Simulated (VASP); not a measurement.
Wanted: the native input for a VASP 6.6.1 run.

```
Task                   : single point
Functional             : r2SCAN
Potentials or basis    : VASP PAW PBE potentials, release 64 (C, P)
Cutoff                 : 660 eV
k mesh                 : 7 × 7 × 7
Occupations            : fermi-dirac, width 0.1 eV
Spin                   : no spin polarisation
Dipole correction      : no
Further INCAR settings : ALGO = Normal; EDIFF = 1e-06; NBANDS = 12
```

Crystal: PC.

```
CELL_PARAMETERS angstrom
0.00000 2.30419 2.30419
2.30419 0.00000 2.30419
2.30419 2.30419 0.00000
ATOMIC_POSITIONS crystal
C 0.00000 0.00000 0.00000
P 0.50000 0.50000 0.50000
```

One way to write it, as run:

POSCAR

```
PC
1.0
    0.0000000000      2.3041880000      2.3041880000
    2.3041880000      0.0000000000      2.3041880000
    2.3041880000      2.3041880000      0.0000000000
C P
1 1
Direct
    0.0000000000      0.0000000000      0.0000000000
    0.5000000000      0.5000000000      0.5000000000
```

INCAR.step1

```
SYSTEM = PC
PREC = Accurate ; ENCUT = 660
ISMEAR = -1 ; SIGMA = 0.1
LREAL = .False. ; LASPH = .True.
NELM = 120 ; NBANDS = 12
GGA = PE ; ALGO = Normal
EDIFF = 1E-5 ; LWAVE = .True.
LCHARG = .False. ; GGA_COMPAT = .False.
```

INCAR.step2

```
SYSTEM = PC
PREC = Accurate ; ENCUT = 660
EDIFF = 1E-6 ; ISMEAR = -1
SIGMA = 0.1 ; LREAL = .False.
LASPH = .True. ; NELM = 120
ALGO = Normal ; ISIF = 2
LWAVE = .False. ; LCHARG = .False.
METAGGA = R2SCAN ; LMIXTAU = .True.
NBANDS = 12 ; ISTART = 1
GGA_COMPAT = .False.
```

KPOINTS

```
regular mesh
0
Gamma
  7 7 7
  0 0 0
```

Potentials or basis: VASP PAW PBE potentials, release 64 (C, P).

Command:

```bash
$ cat potpaw_PBE.64/C/POTCAR potpaw_PBE.64/P/POTCAR > POTCAR
$ cp INCAR.step1 INCAR
$ mpirun -np 1 vasp_std > vasp.out
$ cp INCAR.step2 INCAR
$ mpirun -np 1 vasp_std > vasp.out
```

It gave:

```
Pressure               : -34.4 GPa
Band gap on the k mesh : zero (an odd number of electrons rules out a gap without spin polarisation)
```

Caveat: the cell stands under tension; the PAW data sets were made with another functional, which shifts forces and pressure a little; an odd number of electrons without spin polarisation forces a metal; a magnetic or distorted state may lie lower.

Wall time 31 s on 1 thread of Intel Xeon 8481C, with other jobs on the host, peak memory 0.16 GiB.
